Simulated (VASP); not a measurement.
# HfSi2B4 (P4/mmm) in VASP: relaxation of cell and atoms with PBE

Aim: the relaxation of cell and atoms of HfSi2B4 with PBE.

Everything below comes from runs of VASP 6.6.1. Logs are shortened: lines on timing, memory, paths and dates and some standing lists are left out, and cuts for length are marked.

### 1 The cell of the first run

Symmetry: P4/mmm, No. 123, tetragonal system. Conventional cell: a = 4.000 Å, b = 4.000 Å, c = 5.200 Å, α = 90.00°, β = 90.00°, γ = 90.00°. Hf (site symmetry 4/mmm) has 8 Si at 3.03 Å and 16 B at 3.38 Å and 4 Hf at 4.00 Å within 4.0 Å. Within 2.5 Å of Si (site symmetry 4mm) lie 4 B at 1.92 Å and 1 Si at 2.18 Å. Within 2.2 Å of B (site symmetry m2m) lie 3 B at 1.63 to 1.67 Å and 2 Si at 1.92 Å.

### 2 Relaxation of cell and atoms, PBE

File INCAR:

```
SYSTEM = HfSi2B4
  PREC = Accurate
  ENCUT = 500
  EDIFF = 1E-7
  ISMEAR = 0
  SIGMA = 0.2
  LREAL = .FALSE.
  LASPH = .TRUE.
  NELM = 120
  ALGO = Normal
  ISIF = 3
  LWAVE = .FALSE.
  LCHARG = .FALSE.
  GGA = PE
  IBRION = 2
  NSW = 36
  EDIFFG = -0.08
  GGA_COMPAT = .FALSE.
  NELMIN = 4
```

File KPOINTS:

```
regular mesh
0
G
  4 4 3
  0 0 0
```

File POSCAR:

```
HfSi2B4
1.0
    4.0000000000      0.0000000000      0.0000000000
    0.0000000000      4.0000000000      0.0000000000
    0.0000000000      0.0000000000      5.2000000000
Hf Si B
1 2 4
Direct
    0.0000000000      0.0000000000      0.0000000000
    0.5000000000      0.5000000000      0.2100000000
    0.5000000000      0.5000000000      0.7900000000
    0.2040000000      0.5000000000      0.5000000000
    0.7960000000      0.5000000000      0.5000000000
    0.5000000000      0.2040000000      0.5000000000
    0.5000000000      0.7960000000      0.5000000000
```

Potentials or basis: VASP PAW PBE potentials, release 64 (Hf_pv, Si, B).

The run is started by

```
cat potpaw_PBE.64/Hf_pv/POTCAR potpaw_PBE.64/Si/POTCAR potpaw_PBE.64/B/POTCAR > POTCAR
mpirun -np 1 vasp_std > vasp.out
```

OUTCAR:

```text
SYSTEM = HfSi2B4
   PREC = Accurate
   ENCUT = 500
   EDIFF = 1E-7
   ISMEAR = 0
   LREAL = .FALSE.
   LASPH = .TRUE.
   NELM = 120
   ISIF = 3
   GGA = PE
   IBRION = 2
   NSW = 36
   EDIFFG = -0.08
   NELMIN = 4

 ion  position               nearest neighbor table
   1  0.000  0.000  0.000-   2 3.03   3 3.03   2 3.03   3 3.03   2 3.03   3 3.03   2 3.03   3 3.03

   2  0.500  0.500  0.210-   4 1.92   5 1.92   6 1.92   7 1.92   3 2.18   3 3.02   1 3.03   1 3.03
                             1 3.03   1 3.03
   3  0.500  0.500  0.790-   4 1.92   5 1.92   6 1.92   7 1.92   2 2.18   2 3.02   1 3.03   1 3.03
                             1 3.03   1 3.03
   4  0.204  0.500  0.500-   5 1.63   6 1.67   7 1.67   3 1.92   2 1.92
   5  0.796  0.500  0.500-   4 1.63   6 1.67   7 1.67   3 1.92   2 1.92
   6  0.500  0.204  0.500-   7 1.63   5 1.67   4 1.67   3 1.92   2 1.92
   7  0.500  0.796  0.500-   6 1.63   5 1.67   4 1.67   3 1.92   2 1.92

  LATTYP: Found a simple tetragonal cell.
 ALAT       =     4.0000000000
 C/A-ratio  =     1.3000000000

  Lattice vectors:

 A1 = (   4.0000000000,   0.0000000000,   0.0000000000)
 A2 = (   0.0000000000,   4.0000000000,   0.0000000000)
 A3 = (   0.0000000000,   0.0000000000,   5.2000000000)

Analysis of symmetry for initial positions (statically):
=====================================================================
 Subroutine PRICEL returns:
 Original cell was already a primitive cell.

 Routine SETGRP: Setting up the symmetry group for a
 simple tetragonal supercell.

 Subroutine GETGRP returns: Found 16 space group operations
 (whereof 16 operations were pure point group operations)
 out of a pool of 16 trial point group operations.

The static configuration has the point symmetry D_4h.

Analysis of symmetry for dynamics (positions and initial velocities):
=====================================================================
 Subroutine PRICEL returns:
 Original cell was already a primitive cell.

 Routine SETGRP: Setting up the symmetry group for a
 simple tetragonal supercell.

 Subroutine GETGRP returns: Found 16 space group operations
 (whereof 16 operations were pure point group operations)
 out of a pool of 16 trial point group operations.

The dynamic configuration has the point symmetry D_4h.

 Subroutine INISYM returns: Found 16 space group operations
 (whereof 16 operations are pure point group operations),
 and found     1 'primitive' translations

----------------------------------------------------------------------------------------

                                     Primitive cell

  volume of cell :      83.2000

  direct lattice vectors                    reciprocal lattice vectors
     4.000000000  0.000000000  0.000000000     0.250000000  0.000000000  0.000000000
     0.000000000  4.000000000  0.000000000     0.000000000  0.250000000  0.000000000
     0.000000000  0.000000000  5.200000000     0.000000000  0.000000000  0.192307692

  length of vectors
     4.000000000  4.000000000  5.200000000     0.250000000  0.250000000  0.192307692

  position of ions in fractional coordinates (direct lattice)
     0.000000000  0.000000000  0.000000000
     0.500000000  0.500000000  0.210000000
     0.500000000  0.500000000  0.790000000
     0.204000000  0.500000000  0.500000000
     0.796000000  0.500000000  0.500000000
     0.500000000  0.204000000  0.500000000
     0.500000000  0.796000000  0.500000000

  ion indices of the primitive-cell ions
   primitive index   ion index
                 1           1
                 2           2
                 3           3
                 4           4
                 5           5
                 6           6
                 7           7

----------------------------------------------------------------------------------------

 KPOINTS: regular mesh

Automatic generation of k-mesh.
 Grid dimensions read from file:
 generate k-points for:    4    4    3

 Generating k-lattice:

  Cartesian coordinates                     Fractional coordinates (reciprocal lattice)
     0.062500000  0.000000000  0.000000000     0.250000000  0.000000000  0.000000000
     0.000000000  0.062500000  0.000000000     0.000000000  0.250000000  0.000000000
     0.000000000  0.000000000  0.064102564     0.000000000  0.000000000  0.333333333

  Length of vectors
     0.062500000  0.062500000  0.064102564

  Shift w.r.t. Gamma in fractional coordinates (k-lattice)
     0.000000000  0.000000000  0.000000000

 Subroutine IBZKPT returns following result:
 ===========================================

 Found     12 irreducible k-points:

 Following reciprocal coordinates:
            Coordinates               Weight
  0.000000  0.000000  0.000000      1.000000
  0.250000  0.000000  0.000000      4.000000
  0.500000  0.000000  0.000000      2.000000
  0.250000  0.250000  0.000000      4.000000
  0.500000  0.250000  0.000000      4.000000
  0.500000  0.500000  0.000000      1.000000
  0.000000  0.000000  0.333333      2.000000
  0.250000  0.000000  0.333333      8.000000
  0.500000  0.000000  0.333333      4.000000
  0.250000  0.250000  0.333333      8.000000
  0.500000  0.250000  0.333333      8.000000
  0.500000  0.500000  0.333333      2.000000
   k-points           NKPTS =     12   k-points in BZ     NKDIM =     12   number of bands    NBANDS=     19
   number of dos      NEDOS =    301   number of ions     NIONS =      7
   total plane-waves  NPLWV =  36000
   dimension x,y,z NGX =    30 NGY =   30 NGZ =   40
   dimension x,y,z NGXF=    60 NGYF=   60 NGZF=   80
   ions per type =               1   2   4
   NGX,Y,Z   is equivalent  to a cutoff of  12.47, 12.47, 12.79 a.u.
   NGXF,Y,Z  is equivalent  to a cutoff of  24.94, 24.94, 25.58 a.u.
 SYSTEM =  HfSi2B4
   PREC   = accura    normal or accurate (medium, high low for compatibility)
   ISTART =      0    job   : 0-new  1-cont  2-samecut
   ICHARG =      2    charge: 1-file 2-atom 10-const
   ISPIN  =      1    spin polarized calculation?
   LNONCOLLINEAR =      F non collinear calculations
   LSORBIT =      F    spin-orbit coupling
   LASPH  =      T    aspherical Exc in radial PAW
   ENCUT  =  500.0 eV  36.75 Ry    6.06 a.u.   7.29  7.29  9.48*2*pi/ulx,y,z
   NELM   =    120;   NELMIN=  4; NELMDL= -5     # of ELM steps
   EDIFF  = 0.1E-06   stopping-criterion for ELM
   LREAL  =      F    real-space projection
   EDIFFG = -.8E-01   stopping-criterion for IOM
   NSW    =     36    number of steps for IOM
   IBRION =      2    ionic relax: 0-MD 1-quasi-New 2-CG
   NFREE  =      1    steps in history (QN), initial steepest desc. (CG)
   ISIF   =      3    stress and relaxation
   ISYM   =      2    0-nonsym 1-usesym 2-fastsym
   POTIM  = 0.5000    time-step for ionic-motion
   TEBEG  =    0.0;   TEEND  =   0.0 temperature during run
   PSTRESS=    0.0 pullay stress
   NELECT =      30.0000    total number of electrons
   NUPDOWN=      -1.0000    fix difference up-down
   EMIN   =  10.00;   EMAX   =-10.00  energy-range for DOS
   EFERMI =   0.00;   METHOD = LEGACY
   ISMEAR =     0;   SIGMA  =   0.20  broadening in eV -4-tet -1-fermi 0-gaus
   EFERMI_NEDOS =   21; number of points for ismear=-14 and -15
   IALGO  =     38    algorithm
   IMIX   =      4    mixing-type and parameters
     AMIX     =   0.40;   BMIX     =  1.00
     AMIX_MAG =   1.60;   BMIX_MAG =  1.00
  volume/ion in A,a.u.               =      11.89        80.21
  Fermi-wavevector in a.u.,A,eV,Ry     =   1.165219  2.201944 18.473103  1.357735
  Thomas-Fermi vector in A             =   2.301747
   LORBIT       =      0    0 simple, 1 ext, 2 COOP (PROOUT), +10 PAW based schemes
   GGA     = PE    functional components
   LHFCALC =     F    Hartree Fock is set to
   AEXX    =    0.0000 exact exchange contribution
   IVDW    =     0    specifies the selected vdW correction
   LEPSILON=     F    determine dielectric tensor
   LRPA    =     F    only Hartree local field effects (RPA)
 conjugate gradient relaxation of ions
 non-spin polarized calculation
 Gauss-broadening in eV      SIGMA  =   0.20
  energy-cutoff  :      500.00
  volume of cell :       83.20
 maximum number of plane-waves:      2131
 NGX is ok and might be reduce to    30

--------------------------------------- Ionic step        1  -------------------------------------------

 number of electron      30.0000001 magnetization

 Free energy of the ion-electron system (eV)
  ---------------------------------------------------
  ext. energy  EPLUGINS =         0.00000000
  ---------------------------------------------------
  free energy    TOTEN  =       -42.41503181 eV

  energy without entropy =      -42.34902888  energy(sigma->0) =      -42.38203035

------------------------ aborting loop because EDIFF is reached ----------------------------------------

  FORCE on cell =-STRESS in cart. coord.  units (eV):
  Direction    XX          YY          ZZ          XY          YZ          ZX
  --------------------------------------------------------------------------------------
  -------------------------------------------------------------------------------------
  Total        6.8666729      6.8666729     17.8278221      0.0000000     -0.0000000      0.0000000
  in kB      132.2311016    132.2311016    343.3092829      0.0000000     -0.0000000      0.0000000
  external PRESSURE =     202.5904953 kB  Pullay stress =       0.0000000 kB
[... 313 lines left out ...]
  energy  without entropy=      -43.6227205575  energy(sigma->0) =      -43.65090286

--------------------------------------- Ionic step        9  -------------------------------------------

 number of electron      30.0000004 magnetization

 Free energy of the ion-electron system (eV)
  ---------------------------------------------------
  ext. energy  EPLUGINS =         0.00000000
  ---------------------------------------------------
  free energy    TOTEN  =       -43.68175494 eV

  energy without entropy =      -43.62680414  energy(sigma->0) =      -43.65427954

 E-fermi :   5.5074     XC(G=0): -10.4757

 val. band max:        5.4754069851   @ k =   0.5000   0.5000   0.0000
 cond. band min:       5.5075983063   @ k =   0.2500   0.2500   0.3333
 fundamental gap:      0.0321913212
 Fermi energy:         5.5073565953

 k-point     1 :       0.0000    0.0000    0.0000
  band No.  band energies     occupation
      1     -27.0189      2.00000
      2     -26.6919      2.00000
      3     -26.6919      2.00000
      4      -8.4983      2.00000
      5      -3.3389      2.00000
      6      -3.0352      2.00000
[... 11 lines left out ...]
     18       6.8659      0.00000
     19       6.9840      0.00000
[... 274 lines left out ...]
  FREE ENERGIE OF THE ION-ELECTRON SYSTEM (eV)
  ---------------------------------------------------
  free  energy   TOTEN  =       -43.6817549355 eV

  energy  without entropy=      -43.6268041358  energy(sigma->0) =      -43.65427954

 reached required accuracy - stopping structural energy minimisation
```

It took 2.9 min on 1 thread of Intel Xeon 8481C, shared host; peak memory 0.2 GiB.

What came out:

| Quantity | Value |
| --- | --- |
| Free energy | -43.6818 eV |
| Relaxed volume | 13.46 Å³/atom |
| Relaxed cell | a = 4.043 Å, b = 4.043 Å, c = 5.767 Å, α = 90.00°, β = 90.00°, γ = 90.00° |
| Space group after relaxing (to 0.1 Å) | P4/mmm (No. 123) |
| Pressure after relaxing | 0.0 GPa |
| Largest force after relaxing | 0.074 eV/Å |
| Band gap on the k mesh | zero (bands 15 and 16 overlap by 0.74 eV) |

Forces in eV/Å, atoms in the order of the input:
```
Hf   0.000  0.000  0.000
Si   0.000  0.000 -0.016
Si   0.000  0.000  0.016
B    0.074  0.000  0.000
B   -0.074  0.000  0.000
B    0.000  0.074  0.000
B    0.000 -0.074  0.000
```

Stress tensor (GPa, compression positive):
```
0.00 0.00 0.00
0.00 0.00 0.00
0.00 0.00 0.08
```

Final structure:
```
CELL_PARAMETERS angstrom
4.04263 0.00000 0.00000
0.00000 4.04263 0.00000
0.00000 0.00000 5.76710
ATOMIC_POSITIONS crystal
Hf 0.00000 0.00000 0.00000
Si 0.50000 0.50000 0.20634
Si 0.50000 0.50000 0.79366
B 0.19542 0.50000 0.50000
B 0.80458 0.50000 0.50000
B 0.50000 0.19542 0.50000
B 0.50000 0.80458 0.50000
```

Levels at points of the mesh, in eV from the Fermi level:
```csv
k point,band 13,band 14,band 15,band 16,band 17,band 18
"(0.00, 0.00, 0.00)",-0.75,0.14,0.74,0.74,0.83,1.36
"(0.50, 0.00, 0.00)",-1.11,-1.06,-0.36,0.24,0.79,0.96
"(0.50, 0.50, 0.00)",-1.78,-0.03,-0.03,1.16,1.75,1.95
```

Caveat: the k points lie up to 0.39 Å⁻¹ apart in the final cell, too coarse for converged energies and pressures of a metal; spin-orbit coupling is left out, which moves the levels of the heavy elements; the relaxation stopped at a loose force limit of 0.08 eV/Å, so its end isn't a converged minimum.

The gap in the log of VASP goes by the Fermi energy; the results here count the filled bands.